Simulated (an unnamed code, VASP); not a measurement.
# Sc5Mo: VASP beside the unnamed code

```
Sc Mo
1.0
     6.72679    0.00000    0.00000
     0.00000    6.72679    0.00000
     0.00000    0.00000    4.86157
Sc Mo
5 1
Direct
  0.73710 0.73710 0.00000
  0.26290 0.26290 0.00000
  0.26290 0.73710 0.00000
  0.73710 0.26290 0.00000
  0.00000 0.00000 0.50000
  0.00000 0.00000 0.00000
```

Alike in both runs: task single point; functional PBE; k mesh 4 × 4 × 4; occupations gaussian, width 0.1 eV; collinear spin.

|  | VASP | unnamed code |
| --- | --- | --- |
| version | VASP 6.6.1 | unnamed code |
| potentials or method | VASP PAW PBE potentials, release 64 (Sc_sv, Mo_sv) | scalar-relativistic, plane waves, PAW |
| plane-wave cutoff (eV) | 520 | 420 |
| valence electrons in the cell | 69 | 69 |

```csv
,VASP,unnamed code,unnamed code less VASP
gap on the k mesh at the Fermi level (eV),none,none,-
pressure (GPa),0.1,0.0,-0.14
rms of the force components (eV/Å),0.011,0.011,+0.0007
net moment per atom (μB),0.00,0.00,0.000
```

Atom by atom the forces differ by 0.022 eV/Å (rms over components). A gap of «none» marks a metal or a gap that the smearing closes. The unnamed code's warnings: seeded moment not kept.

Cost of the runs:

- unnamed code: 46 s of wall time on 1 thread of an Arm Neoverse V1, started by `dft run input.yaml --threads 1 --pin off --max-ram 2560MiB --backend cpu --events-out ev --progress --plain --runs-dir out`.

Each run was timed once on a host shared with other jobs, which can slow it. A time includes anything else that the run computed. The unnamed code was a development build.
